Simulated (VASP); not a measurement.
# BiB in VASP: notebook

Aim: see how the results for BiB move with the level of theory and the settings. Levels: PBEsol, LDA. Tasks: single point.

Program: VASP 6.6.1. These are calculated values, not measurements. Logs are shortened: lines on timing, memory, paths and dates and some standing lists are left out, and cuts for length are marked.

## (1) The cell of the first run

The cell holds a slab with vacuum, 2 atoms: a = 3.855 Å, b = 3.855 Å, c = 24.600 Å, α = 90.00°, β = 90.00°, γ = 120.00°.

## (2) Single point, PBEsol

File INCAR:

```
SYSTEM = BiB
PREC = Accurate
ENCUT = 420
EDIFF = 1E-6
ISMEAR = 0
SIGMA = 0.01
LREAL = .False.
LASPH = .True.
NELM = 120
ALGO = Normal
ISIF = 2
LWAVE = .False.
LCHARG = .False.
LDIPOL = .True.
IDIPOL = 3
DIPOL = 0.5 0.5 0.333
GGA = PS
NBANDS = 16
GGA_COMPAT = .False.
NELMDL = -8
```

File KPOINTS:

```
Automatic mesh
0
Gamma
  6 6 1
  0 0 0
```

File POSCAR:

```
BiB
1.0
    3.8548065784      0.0000000000      0.0000000000
   -1.9274032892      3.3383604235      0.0000000000
    0.0000000000      0.0000000000     24.6000000000
B Bi
1 1
Direct
    0.3333333333      0.6666666667      0.3235327614
    0.6666666667      0.3333333333      0.3431339053
```

Potentials or basis: VASP PAW PBE potentials, release 64 (B, Bi_d).

Run with:

```sh
cat potpaw_PBE.64/B/POTCAR potpaw_PBE.64/Bi_d/POTCAR > POTCAR
mpirun -np 1 vasp_std > vasp.out
```

OUTCAR:

```text
SYSTEM = BiB
   PREC = Accurate
   ENCUT = 420
   EDIFF = 1E-6
   ISMEAR = 0
   LREAL = .False.
   LASPH = .True.
   NELM = 120
   ISIF = 2
   GGA = PS
   NELMDL = -8

 ion  position               nearest neighbor table
   1  0.333  0.667  0.324-   2 2.28   2 2.28   2 2.28
   2  0.667  0.333  0.343-   1 2.28   1 2.28   1 2.28

  LATTYP: Found a hexagonal cell.
 ALAT       =     3.8548065784
 C/A-ratio  =     6.3816431511

  Lattice vectors:

 A1 = (   3.8548065784,   0.0000000000,   0.0000000000)
 A2 = (  -1.9274032892,   3.3383604235,   0.0000000000)
 A3 = (   0.0000000000,   0.0000000000,  24.6000000000)

Analysis of symmetry for initial positions (statically):
=====================================================================
 Subroutine PRICEL returns:
 Original cell was already a primitive cell.

 Routine SETGRP: Setting up the symmetry group for a
 hexagonal supercell.

 Subroutine GETGRP returns: Found  6 space group operations
 (whereof  6 operations were pure point group operations)
 out of a pool of 24 trial point group operations.

The static configuration has the point symmetry C_3v.

Analysis of symmetry for dynamics (positions and initial velocities):
=====================================================================
 Subroutine PRICEL returns:
 Original cell was already a primitive cell.

 Routine SETGRP: Setting up the symmetry group for a
 hexagonal supercell.

 Subroutine GETGRP returns: Found  6 space group operations
 (whereof  6 operations were pure point group operations)
 out of a pool of 24 trial point group operations.

The dynamic configuration has the point symmetry C_3v.

 Subroutine INISYM returns: Found  6 space group operations
 (whereof  6 operations are pure point group operations),
 and found     1 'primitive' translations

----------------------------------------------------------------------------------------

                                     Primitive cell

  volume of cell :     316.5708

  direct lattice vectors                    reciprocal lattice vectors
     3.854806578  0.000000000  0.000000000     0.259416388  0.149774122  0.000000000
    -1.927403289  3.338360424  0.000000000     0.000000000  0.299548243  0.000000000
     0.000000000  0.000000000 24.600000000     0.000000000  0.000000000  0.040650407

  length of vectors
     3.854806578  3.854806578 24.600000000     0.299548243  0.299548243  0.040650407

  position of ions in fractional coordinates (direct lattice)
     0.333333333  0.666666667  0.323532761
     0.666666667  0.333333333  0.343133905
[... 65 lines left out ...]
   ISIF   =      2    stress and relaxation
   ISYM   =      2    0-nonsym 1-usesym 2-fastsym
   POTIM  = 0.5000    time-step for ionic-motion
   TEBEG  =    0.0;   TEEND  =   0.0 temperature during run
   PSTRESS=    0.0 pullay stress
   NELECT =      18.0000    total number of electrons
   NUPDOWN=      -1.0000    fix difference up-down
   EMIN   =  10.00;   EMAX   =-10.00  energy-range for DOS
   EFERMI =   0.00;   METHOD = LEGACY
   ISMEAR =     0;   SIGMA  =   0.01  broadening in eV -4-tet -1-fermi 0-gaus
   EFERMI_NEDOS =   21; number of points for ismear=-14 and -15
   IALGO  =     38    algorithm
   IMIX   =      4    mixing-type and parameters
     AMIX     =   0.40;   BMIX     =  1.00
     AMIX_MAG =   1.60;   BMIX_MAG =  1.00
  volume/ion in A,a.u.               =     158.29      1068.16
  Fermi-wavevector in a.u.,A,eV,Ry     =   0.629519  1.189618  5.391906  0.396294
  Thomas-Fermi vector in A             =   1.691836
   LORBIT       =      0    0 simple, 1 ext, 2 COOP (PROOUT), +10 PAW based schemes
   GGA     = PS    functional components
   LHFCALC =     F    Hartree Fock is set to
   AEXX    =    0.0000 exact exchange contribution
   IVDW    =     0    specifies the selected vdW correction
   LEPSILON=     F    determine dielectric tensor
   LRPA    =     F    only Hartree local field effects (RPA)
 non-spin polarized calculation
 Gauss-broadening in eV      SIGMA  =   0.01
  energy-cutoff  :      420.00
  volume of cell :      316.57
 maximum number of plane-waves:      6241
 NGX is ok and might be reduce to    28
   NGX = 13   NGY = 13   NGZ = 83

 number of electron      17.9999998 magnetization

 dipolmoment           0.000000      0.000000     -0.038480 electrons x Angstroem

 Free energy of the ion-electron system (eV)
  ---------------------------------------------------
  ext. energy  EPLUGINS =         0.00000000
  ---------------------------------------------------
  free energy    TOTEN  =        -8.71416904 eV

  energy without entropy =       -8.71416904  energy(sigma->0) =       -8.71416904

 E-fermi :  -3.1290     XC(G=0):  -1.8664

 val. band max:       -3.2451259685   @ k =   0.3333   0.3333   0.0000
 cond. band min:      -2.7497125077   @ k =   0.3333   0.3333   0.0000
 fundamental gap:      0.4954134608
 Fermi energy:        -3.1290309545

 k-point     1 :       0.0000    0.0000    0.0000
  band No.  band energies     occupation
      1     -25.6223      2.00000
      2     -25.6223      2.00000
      3     -25.6133      2.00000
      4     -25.5100      2.00000
      5     -25.5100      2.00000
      6     -15.8861      2.00000
[... 110 lines left out ...]
      3     -25.5562      2.00000
      4     -25.5254      2.00000
      5     -25.5208      2.00000
      6     -13.7622      2.00000
[... 8 lines left out ...]
     15       4.4146      0.00000
     16       5.1171      0.00000

------------------------ aborting loop because EDIFF is reached ----------------------------------------

 vacuum level on the upper side and lower side of the slab       (xc-potential included)        -0.271         0.257

  FORCE on cell =-STRESS in cart. coord.  units (eV):
  Direction    XX          YY          ZZ          XY          YZ          ZX
  --------------------------------------------------------------------------------------
  -------------------------------------------------------------------------------------
  Total       -0.3953473     -0.3953473     -0.0366070      0.0000000      0.0000000      0.0000000
  in kB       -2.0008681     -2.0008681     -0.1852696      0.0000000      0.0000000      0.0000000
  external PRESSURE =      -1.3956686 kB  Pullay stress =       0.0000000 kB

 VOLUME and BASIS-vectors are now :
 -----------------------------------------------------------------------------
  energy-cutoff  :      420.00
  volume of cell :      316.57
      direct lattice vectors                 reciprocal lattice vectors
     3.854806578  0.000000000  0.000000000     0.259416388  0.149774122  0.000000000
    -1.927403289  3.338360424  0.000000000     0.000000000  0.299548243  0.000000000
     0.000000000  0.000000000 24.600000000     0.000000000  0.000000000  0.040650407

 POSITION                                       TOTAL-FORCE (eV/Angst)
 -----------------------------------------------------------------------------------
     -0.00000      2.22557      7.95891        -0.000000      0.000000      0.059359
      1.92740      1.11279      8.44109         0.000000     -0.000000     -0.059359
 -----------------------------------------------------------------------------------
    total drift:                                0.000000      0.000000      0.001621

  FREE ENERGIE OF THE ION-ELECTRON SYSTEM (eV)
  ---------------------------------------------------
  free  energy   TOTEN  =        -8.7141690382 eV

  energy  without entropy=       -8.7141690382  energy(sigma->0) =       -8.71416904

 vacuum level on the upper side and lower side of the slab         1.161         1.703
```

It took 1.7 min on 1 thread of Intel Xeon 8259CL, shared host; peak memory 0.32 GiB.

What came out:

* Free energy: -8.7142 eV
* Largest force: 0.059 eV/Å
* Band gap on the k mesh: 0.50 eV

Forces on the atoms (eV/Å):
```
B    0.000  0.000  0.059
Bi   0.000  0.000 -0.059
```

Caveat: the PAW data sets were made with another functional, which shifts forces and pressure a little; spin-orbit coupling is left out, which moves the levels of the heavy elements.

## (3) Single point, LDA

File INCAR:

```
PREC = Accurate
ENCUT = 420
EDIFF = 1E-6
ISMEAR = 0
SIGMA = 0.01
LREAL = False
LASPH = True
NELM = 120
ALGO = Normal
ISIF = 2
LWAVE = False
LCHARG = False
LDIPOL = True
IDIPOL = 3
DIPOL = 0.5 0.5 0.333
NBANDS = 16
GGA_COMPAT = False
NELMDL = -8
```

File KPOINTS:

```
regular mesh
0
Gamma
  6 6 1
```

POSCAR is that of step 2.

Potentials or basis: VASP PAW LDA potentials, release 64 (B, Bi_d).

Run with:

```sh
cat potpaw_LDA.64/B/POTCAR potpaw_LDA.64/Bi_d/POTCAR > POTCAR
mpirun -np 1 vasp_std > vasp.out
```

OUTCAR:

```text
PREC = Accurate
   ENCUT = 420
   EDIFF = 1E-6
   ISMEAR = 0
   LREAL = False
   LASPH = True
   NELM = 120
   ISIF = 2
   NELMDL = -8

 ion  position               nearest neighbor table
   1  0.333  0.667  0.324-   2 2.28   2 2.28   2 2.28
   2  0.667  0.333  0.343-   1 2.28   1 2.28   1 2.28

  LATTYP: Found a hexagonal cell.
 ALAT       =     3.8548065784
 C/A-ratio  =     6.3816431511

  Lattice vectors:

 A1 = (   3.8548065784,   0.0000000000,   0.0000000000)
 A2 = (  -1.9274032892,   3.3383604235,   0.0000000000)
 A3 = (   0.0000000000,   0.0000000000,  24.6000000000)
[... 303 lines left out ...]

  FORCE on cell =-STRESS in cart. coord.  units (eV):
  Direction    XX          YY          ZZ          XY          YZ          ZX
  --------------------------------------------------------------------------------------
  -------------------------------------------------------------------------------------
  Total       -1.0072588     -1.0072588     -0.0924626      0.0000000     -0.0000000     -0.0000000
  in kB       -5.0977759     -5.0977759     -0.4679570      0.0000000     -0.0000000     -0.0000000
  external PRESSURE =      -3.5545030 kB  Pullay stress =       0.0000000 kB

 VOLUME and BASIS-vectors are now :
 -----------------------------------------------------------------------------
  energy-cutoff  :      420.00
  volume of cell :      316.57
      direct lattice vectors                 reciprocal lattice vectors
     3.854806578  0.000000000  0.000000000     0.259416388  0.149774122  0.000000000
    -1.927403289  3.338360424  0.000000000     0.000000000  0.299548243  0.000000000
     0.000000000  0.000000000 24.600000000     0.000000000  0.000000000  0.040650407

 POSITION                                       TOTAL-FORCE (eV/Angst)
 -----------------------------------------------------------------------------------
     -0.00000      2.22557      7.95891         0.000000      0.000000      0.172970
      1.92740      1.11279      8.44109        -0.000000      0.000000     -0.172970
 -----------------------------------------------------------------------------------
    total drift:                               -0.000000      0.000000      0.001634

  FREE ENERGIE OF THE ION-ELECTRON SYSTEM (eV)
  ---------------------------------------------------
  free  energy   TOTEN  =        -9.2692251909 eV

  energy  without entropy=       -9.2692251909  energy(sigma->0) =       -9.26922519

 vacuum level on the upper side and lower side of the slab         1.193         1.713
```

It took 79 s on 1 thread of Intel Xeon 8259CL, shared host; peak memory 0.26 GiB.

Results:

```yaml
Free_energy: -9.2692 eV
Largest_force: 0.173 eV/Å
Band_gap_on_the_k_mesh: 0.50 eV
```

Forces in eV/Å, atoms in the order of the input:
```
B    0.000  0.000  0.173
Bi   0.000  0.000 -0.173
```

Caveat: spin-orbit coupling is left out, which moves the levels of the heavy elements.
